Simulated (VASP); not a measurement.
# Pd (P6_3/mmc) in VASP: notebook

The runs below take Pd through single point, with r2SCAN.

Everything below comes from runs of VASP 6.6.1. Logs are shortened: lines on timing, memory, paths and dates and some standing lists are left out, and cuts for length are marked.

### Step 1. The cell of the first run

The structure is hexagonal, space group P6_3/mmc (No. 194). Conventional cell: a = 2.758 Å, b = 2.758 Å, c = 9.066 Å, α = 90.00°, β = 90.00°, γ = 120.00°. Within 3.6 Å of Pd (site symmetry -3m) lie 12 Pd at 2.76 to 2.77 Å. Pd (site symmetry -6m2) has 12 Pd at 2.76 to 2.77 Å within 3.6 Å.

This isn't the form of Pd at room conditions, which is fcc.

### Step 2. Single point, r2SCAN

Input file POSCAR:

```
Pd
1.0
    2.7579763789      0.0000000000      0.0000000000
   -1.3789881895      2.3884776072      0.0000000000
    0.0000000000      0.0000000000      9.0661808234
Pd
4
Direct
    0.0000000000      0.0000000000      0.0000000000
    0.3333333333      0.6666666667      0.2500000000
    0.0000000000      0.0000000000      0.5000000000
    0.6666666667      0.3333333333      0.7500000000
```

Input file INCAR.step1:

```
SYSTEM = Pd
PREC = Accurate
ENCUT = 520
ISMEAR = 0
SIGMA = 0.1
LREAL = .False.
LASPH = .True.
NELM = 80
NBANDS = 28
GGA = PE
ALGO = Normal
EDIFF = 1E-4
LWAVE = .True.
LCHARG = .False.
```

Input file INCAR.step2:

```
SYSTEM = Pd
PREC = Accurate
ENCUT = 520
EDIFF = 1E-7
ISMEAR = 0
SIGMA = 0.1
LREAL = .False.
LASPH = .True.
NELM = 80
ALGO = Normal
ISIF = 2
LWAVE = .False.
LCHARG = .True.
METAGGA = R2SCAN
LMIXTAU = .True.
LELF = .True.
LVHAR = .True.
NBANDS = 28
ISTART = 1
```

Input file KPOINTS:

```
Automatic mesh
0
Gamma
  12 12 4
  0 0 0
```

Potentials or basis: VASP PAW PBE potentials, release 64 (Pd).

The run is started by

```
> cat potpaw_PBE.64/Pd/POTCAR > POTCAR
> cp INCAR.step1 INCAR
> mpirun -np 1 vasp_std > vasp.out
> cp INCAR.step2 INCAR
> mpirun -np 1 vasp_std > vasp.out
```

OUTCAR:

```text
SYSTEM = Pd
   PREC = Accurate
   ENCUT = 520
   EDIFF = 1E-7
   ISMEAR = 0
   LREAL = .False.
   LASPH = .True.
   NELM = 80
   ISIF = 2
   METAGGA = R2SCAN
   ISTART = 1

 ion  position               nearest neighbor table
   1  0.000  0.000  0.000-   2 2.77   4 2.77   4 2.77   2 2.77   4 2.77   2 2.77
   2  0.333  0.667  0.250-   1 2.77   3 2.77   1 2.77   3 2.77   1 2.77   3 2.77
   3  0.000  0.000  0.500-   2 2.77   4 2.77   4 2.77   2 2.77   4 2.77   2 2.77
   4  0.667  0.333  0.750-   1 2.77   3 2.77   1 2.77   3 2.77   1 2.77   3 2.77

  LATTYP: Found a hexagonal cell.
 ALAT       =     2.7579763789
 C/A-ratio  =     3.2872583292

  Lattice vectors:

 A1 = (   2.7579763789,   0.0000000000,   0.0000000000)
 A2 = (  -1.3789881895,   2.3884776072,   0.0000000000)
 A3 = (   0.0000000000,   0.0000000000,   9.0661808234)

Analysis of symmetry for initial positions (statically):
=====================================================================
 Subroutine PRICEL returns:
 Original cell was already a primitive cell.

 Routine SETGRP: Setting up the symmetry group for a
 hexagonal supercell.

 Subroutine GETGRP returns: Found 24 space group operations
 (whereof 12 operations were pure point group operations)
 out of a pool of 24 trial point group operations.

The static configuration has the point symmetry D_3d.
 The point group associated with its full space group is D_6h.

Analysis of symmetry for dynamics (positions and initial velocities):
=====================================================================
 Subroutine PRICEL returns:
 Original cell was already a primitive cell.

 Routine SETGRP: Setting up the symmetry group for a
 hexagonal supercell.

 Subroutine GETGRP returns: Found 24 space group operations
 (whereof 12 operations were pure point group operations)
 out of a pool of 24 trial point group operations.

The dynamic configuration has the point symmetry D_3d.
 The point group associated with its full space group is D_6h.

 Subroutine INISYM returns: Found 24 space group operations
 (whereof 12 operations are pure point group operations),
 and found     1 'primitive' translations

----------------------------------------------------------------------------------------

                                     Primitive cell

  volume of cell :      59.7222

  direct lattice vectors                    reciprocal lattice vectors
     2.757976379  0.000000000  0.000000000     0.362584686  0.209338366  0.000000000
    -1.378988190  2.388477607  0.000000000     0.000000000  0.418676732  0.000000000
     0.000000000  0.000000000  9.066180823     0.000000000  0.000000000  0.110300028

  length of vectors
     2.757976379  2.757976379  9.066180823     0.418676732  0.418676732  0.110300028

  position of ions in fractional coordinates (direct lattice)
     0.000000000  0.000000000  0.000000000
     0.333333333  0.666666667  0.250000000
     0.000000000  0.000000000  0.500000000
     0.666666667  0.333333333  0.750000000

  ion indices of the primitive-cell ions
   primitive index   ion index
                 1           1
                 2           2
                 3           3
                 4           4

----------------------------------------------------------------------------------------

 KPOINTS: Automatic mesh

Automatic generation of k-mesh.
 Grid dimensions read from file:
 generate k-points for:   12   12    4

 Generating k-lattice:

  Cartesian coordinates                     Fractional coordinates (reciprocal lattice)
     0.030215391  0.017444864  0.000000000     0.083333333  0.000000000  0.000000000
     0.000000000  0.034889728  0.000000000     0.000000000  0.083333333  0.000000000
     0.000000000  0.000000000  0.027575007     0.000000000  0.000000000  0.250000000

  Length of vectors
     0.034889728  0.034889728  0.027575007

  Shift w.r.t. Gamma in fractional coordinates (k-lattice)
     0.000000000  0.000000000  0.000000000

 Subroutine IBZKPT returns following result:
 ===========================================

 Found     57 irreducible k-points:

 Following reciprocal coordinates:
            Coordinates               Weight
  0.000000  0.000000  0.000000      1.000000
  0.083333 -0.000000  0.000000      6.000000
  0.166667  0.000000  0.000000      6.000000
  0.250000  0.000000  0.000000      6.000000
  0.333333  0.000000  0.000000      6.000000
  0.416667 -0.000000  0.000000      6.000000
[... 16 lines left out ...]
  0.250000  0.000000  0.250000     12.000000
  0.333333  0.000000  0.250000     12.000000
 [... further k-points ...]
   k-points           NKPTS =     57   k-points in BZ     NKDIM =     57   number of bands    NBANDS=     28
   number of dos      NEDOS =    301   number of ions     NIONS =      4
   total plane-waves  NPLWV =  40320
   dimension x,y,z NGX =    24 NGY =   24 NGZ =   70
   dimension x,y,z NGXF=    48 NGYF=   48 NGZF=  140
   ions per type =               4
   NGX,Y,Z   is equivalent  to a cutoff of  14.47, 14.47, 12.84 a.u.
   NGXF,Y,Z  is equivalent  to a cutoff of  28.93, 28.93, 25.67 a.u.
 SYSTEM =  Pd
   PREC   = accura    normal or accurate (medium, high low for compatibility)
   ISTART =      1    job   : 0-new  1-cont  2-samecut
   ICHARG =      0    charge: 1-file 2-atom 10-const
   ISPIN  =      1    spin polarized calculation?
   LNONCOLLINEAR =      F non collinear calculations
   LSORBIT =      F    spin-orbit coupling
   LASPH  =      T    aspherical Exc in radial PAW
   ENCUT  =  520.0 eV  38.22 Ry    6.18 a.u.   5.13  5.13 16.86*2*pi/ulx,y,z
   NELM   =     80;   NELMIN=  2; NELMDL=  0     # of ELM steps
   EDIFF  = 0.1E-06   stopping-criterion for ELM
   LREAL  =      F    real-space projection
   EDIFFG = 0.1E-05   stopping-criterion for IOM
   NSW    =      0    number of steps for IOM
   IBRION =     -1    ionic relax: 0-MD 1-quasi-New 2-CG
   NFREE  =      0    steps in history (QN), initial steepest desc. (CG)
   ISIF   =      2    stress and relaxation
   ISYM   =      2    0-nonsym 1-usesym 2-fastsym
   POTIM  = 0.5000    time-step for ionic-motion
   TEBEG  =    0.0;   TEEND  =   0.0 temperature during run
   PSTRESS=    0.0 pullay stress
   NELECT =      40.0000    total number of electrons
   NUPDOWN=      -1.0000    fix difference up-down
   EMIN   =  10.00;   EMAX   =-10.00  energy-range for DOS
   EFERMI =   0.00;   METHOD = LEGACY
   ISMEAR =     0;   SIGMA  =   0.10  broadening in eV -4-tet -1-fermi 0-gaus
   EFERMI_NEDOS =   21; number of points for ismear=-14 and -15
   IALGO  =     38    algorithm
   IMIX   =      4    mixing-type and parameters
     AMIX     =   0.40;   BMIX     =  1.00
     AMIX_MAG =   1.60;   BMIX_MAG =  1.00
  volume/ion in A,a.u.               =      14.93       100.76
  Fermi-wavevector in a.u.,A,eV,Ry     =   1.432351  2.706751 27.914114  2.051629
  Thomas-Fermi vector in A             =   2.551988
   LORBIT       =      0    0 simple, 1 ext, 2 COOP (PROOUT), +10 PAW based schemes
   METAGGA = R2SCAN    functional components
   LHFCALC =     F    Hartree Fock is set to
   AEXX    =    0.0000 exact exchange contribution
   IVDW    =     0    specifies the selected vdW correction
   LEPSILON=     F    determine dielectric tensor
   LRPA    =     F    only Hartree local field effects (RPA)
 non-spin polarized calculation
 Gauss-broadening in eV      SIGMA  =   0.10
  energy-cutoff  :      520.00
  volume of cell :       59.72
 maximum number of plane-waves:      1628
 NGX is ok and might be reduce to    24

 number of electron      40.0000012 magnetization

 Free energy of the ion-electron system (eV)
  ---------------------------------------------------
  ext. energy  EPLUGINS =         0.00000000
  ---------------------------------------------------
  free energy    TOTEN  =       -91.75033617 eV

  energy without entropy =      -91.70108007  energy(sigma->0) =      -91.72570812

 E-fermi :   9.4006     XC(G=0): -14.0423

 val. band max:        9.3996116045   @ k =   0.2500   0.0000   0.0000
 cond. band min:       9.4118996819   @ k =   0.0833   0.0833   0.0000
 fundamental gap:      0.0122880774
 Fermi energy:         9.4005912942

 k-point     1 :       0.0000    0.0000    0.0000
  band No.  band energies     occupation
      1       2.3122      2.00000
      2       3.9780      2.00000
      3       3.9822      2.00000
      4       4.0711      2.00000
      5       6.4938      2.00000
      6       6.4938      2.00000
[... 20 lines left out ...]
     27      24.4653      0.00000
     28      27.1995      0.00000

 k-point     2 :       0.0833   -0.0000    0.0000
  band No.  band energies     occupation
      1       2.5422      2.00000
      2       4.1847      2.00000
      3       4.1921      2.00000
      4       4.2364      2.00000
      5       6.1891      2.00000
      6       6.3790      2.00000
[... 20 lines left out ...]
     27      24.6046      0.00000
     28      27.3615      0.00000

 k-point     3 :       0.1667    0.0000    0.0000
  band No.  band energies     occupation
      1       3.1793      2.00000
      2       4.5753      2.00000
      3       4.6827      2.00000
      4       4.7293      2.00000
      5       5.7221      2.00000
      6       5.9550      2.00000
[... 20 lines left out ...]
     27      24.9872      0.00000
     28      25.9081      0.00000

 k-point     4 :       0.2500    0.0000    0.0000
  band No.  band energies     occupation
      1       3.9831      2.00000
      2       4.6708      2.00000
      3       4.7980      2.00000
      4       5.0364      2.00000
      5       5.5115      2.00000
      6       5.5895      2.00000
[... 20 lines left out ...]
     27      24.5272      0.00000
     28      24.6420      0.00000

 k-point     5 :       0.3333    0.0000    0.0000
  band No.  band energies     occupation
      1       4.2755      2.00000
      2       4.4363      2.00000
      3       4.4741      2.00000
      4       4.9690      2.00000
      5       5.2569      2.00000
      6       5.4227      2.00000
[... 20 lines left out ...]
     27      21.8261      0.00000
     28      21.9966      0.00000

 k-point     6 :       0.4167   -0.0000    0.0000
  band No.  band energies     occupation
      1       4.1219      2.00000
      2       4.1221      2.00000
      3       4.2680      2.00000
      4       4.8095      2.00000
      5       5.0089      2.00000
      6       5.4610      2.00000
[... 463 lines left out ...]
      5       6.1642      2.00000
      6       6.3348      2.00000
[... 20 lines left out ...]
     27      26.4044      0.00000
     28      27.4658      0.00000

 k-point    22 :       0.1667    0.0000    0.2500
  band No.  band energies     occupation
      1       3.3022      2.00000
      2       4.1676      2.00000
      3       4.6642      2.00000
      4       4.8656      2.00000
      5       5.9224      2.00000
      6       5.9362      2.00000
[... 20 lines left out ...]
     27      25.8277      0.00000
     28      26.5020      0.00000

 k-point    23 :       0.2500    0.0000    0.2500
  band No.  band energies     occupation
      1       4.0507      2.00000
      2       4.5082      2.00000
      3       4.8032      2.00000
      4       5.1165      2.00000
      5       5.3872      2.00000
      6       5.7878      2.00000
[... 20 lines left out ...]
     27      23.0392      0.00000
     28      23.9648      0.00000

 k-point    24 :       0.3333    0.0000    0.2500
  band No.  band energies     occupation
      1       4.3004      2.00000
      2       4.4942      2.00000
      3       4.5284      2.00000
      4       4.8822      2.00000
      5       5.0338      2.00000
      6       5.3679      2.00000
[... 20 lines left out ...]
     27      21.1686      0.00000
     28      22.7206      0.00000

 [... further k-points ...]

------------------------ aborting loop because EDIFF is reached ----------------------------------------

  FORCE on cell =-STRESS in cart. coord.  units (eV):
  Direction    XX          YY          ZZ          XY          YZ          ZX
  --------------------------------------------------------------------------------------
  -------------------------------------------------------------------------------------
  Total        0.2773679      0.2773679      0.3710183     -0.0000000      0.0000000     -0.0000000
  in kB        7.4409890      7.4409890      9.9533629     -0.0000000      0.0000000     -0.0000000
  external PRESSURE =       8.2784469 kB  Pullay stress =       0.0000000 kB

 VOLUME and BASIS-vectors are now :
 -----------------------------------------------------------------------------
  energy-cutoff  :      520.00
  volume of cell :       59.72
      direct lattice vectors                 reciprocal lattice vectors
     2.757976379  0.000000000  0.000000000     0.362584686  0.209338366  0.000000000
    -1.378988190  2.388477607  0.000000000     0.000000000  0.418676732  0.000000000
     0.000000000  0.000000000  9.066180823     0.000000000  0.000000000  0.110300028

 POSITION                                       TOTAL-FORCE (eV/Angst)
 -----------------------------------------------------------------------------------
      0.00000      0.00000      0.00000         0.000000      0.000000      0.000000
     -0.00000      1.59232      2.26655        -0.000000      0.000000      0.000000
      0.00000      0.00000      4.53309         0.000000      0.000000      0.000000
      1.37899      0.79616      6.79964        -0.000000      0.000000     -0.000000
 -----------------------------------------------------------------------------------
    total drift:                               -0.000000      0.000000      0.000000

  FREE ENERGIE OF THE ION-ELECTRON SYSTEM (eV)
  ---------------------------------------------------
  free  energy   TOTEN  =       -91.7503361696 eV

  energy  without entropy=      -91.7010800705  energy(sigma->0) =      -91.72570812
```

It took 6.4 min on 1 thread of Intel Xeon 6975P-C (Granite Rapids), shared host; peak memory 0.23 GiB.

Results:

- Free energy: -91.7503 eV
- Pressure: 0.8 GPa
- Band gap on the k mesh: zero (bands 20 and 21 overlap by 0.95 eV)

Stress tensor (GPa, compression positive):
```
0.74 0.00 0.00
0.00 0.74 0.00
0.00 0.00 1.00
```

Caveat: the PAW data sets were made with another functional, which shifts forces and pressure a little.

### Step 3. Single point, r2SCAN

Input file POSCAR:

```
Pd
1.0
    2.7531049789      0.0000000000      0.0000000000
   -1.3765524895      2.3842588510      0.0000000000
    0.0000000000      0.0000000000      9.1090034959
Pd
4
Direct
    0.0000000000      0.0000000000      0.0000000000
    0.3333333333      0.6666666667      0.2500000000
    0.0000000000      0.0000000000      0.5000000000
    0.6666666667      0.3333333333      0.7500000000
```

Input file INCAR.step1:

```
PREC = Accurate
ENCUT = 520
ISMEAR = 0
SIGMA = 0.1
LREAL = False
LASPH = True
NELM = 60
NBANDS = 28
GGA = PE
ALGO = Normal
EDIFF = 1E-4
LWAVE = True
LCHARG = False
```

Input file INCAR.step2:

```
PREC = Accurate
ENCUT = 520
EDIFF = 1E-6
ISMEAR = 0
SIGMA = 0.1
LREAL = False
LASPH = True
NELM = 60
ALGO = Normal
ISIF = 2
LWAVE = False
LCHARG = True
METAGGA = R2SCAN
LMIXTAU = True
LELF = True
LVHAR = True
NBANDS = 28
ISTART = 1
```

Input file KPOINTS:

```
regular mesh
0
Gamma
  18 18 6
```

Potentials or basis: VASP PAW PBE potentials, release 64 (Pd).

The run is started by

```
> cat potpaw_PBE.64/Pd/POTCAR > POTCAR
> cp INCAR.step1 INCAR
> mpirun -np 1 vasp_std > vasp.out
> cp INCAR.step2 INCAR
> mpirun -np 1 vasp_std > vasp.out
```

OUTCAR:

```text
PREC = Accurate
   ENCUT = 520
   EDIFF = 1E-6
   ISMEAR = 0
   LREAL = False
   LASPH = True
   NELM = 60
   ISIF = 2
   METAGGA = R2SCAN
   ISTART = 1

 ion  position               nearest neighbor table
   1  0.000  0.000  0.000-   2 2.78   4 2.78   4 2.78   2 2.78   4 2.78   2 2.78
   2  0.333  0.667  0.250-   1 2.78   3 2.78   1 2.78   3 2.78   1 2.78   3 2.78
   3  0.000  0.000  0.500-   2 2.78   4 2.78   4 2.78   2 2.78   4 2.78   2 2.78
   4  0.667  0.333  0.750-   1 2.78   3 2.78   1 2.78   3 2.78   1 2.78   3 2.78

[... 946 lines left out ...]
  Direction    XX          YY          ZZ          XY          YZ          ZX
  --------------------------------------------------------------------------------------
  -------------------------------------------------------------------------------------
  Total        0.2747375      0.2747375      0.2507671     -0.0000000      0.0000000      0.0000000
  in kB        7.3617568      7.3617568      6.7194556     -0.0000000      0.0000000      0.0000000
  external PRESSURE =       7.1476564 kB  Pullay stress =       0.0000000 kB

 VOLUME and BASIS-vectors are now :
 -----------------------------------------------------------------------------
  energy-cutoff  :      520.00
  volume of cell :       59.79
      direct lattice vectors                 reciprocal lattice vectors
     2.753104979  0.000000000  0.000000000     0.363226251  0.209708774  0.000000000
    -1.376552490  2.384258851  0.000000000     0.000000000  0.419417548  0.000000000
     0.000000000  0.000000000  9.109003496     0.000000000  0.000000000  0.109781493

 POSITION                                       TOTAL-FORCE (eV/Angst)
 -----------------------------------------------------------------------------------
      0.00000      0.00000      0.00000         0.000000      0.000000      0.000000
     -0.00000      1.58951      2.27725         0.000000      0.000000      0.000000
      0.00000      0.00000      4.55450         0.000000      0.000000      0.000000
      1.37655      0.79475      6.83175        -0.000000      0.000000     -0.000000
 -----------------------------------------------------------------------------------
    total drift:                                0.000000     -0.000000      0.000000

  FREE ENERGIE OF THE ION-ELECTRON SYSTEM (eV)
  ---------------------------------------------------
  free  energy   TOTEN  =       -91.7484155435 eV

  energy  without entropy=      -91.7023715071  energy(sigma->0) =      -91.72539353
```

Run time: 14 min. Hardware: 1 thread of Intel Xeon 6975P-C (Granite Rapids), shared host; peak memory 0.3 GiB.

What came out:

```
Free energy            : -91.7484 eV
Pressure               : 0.7 GPa
Band gap on the k mesh : zero (bands 20 and 21 overlap by 0.98 eV)
```

Caveat: the PAW data sets were made with another functional, which shifts forces and pressure a little.
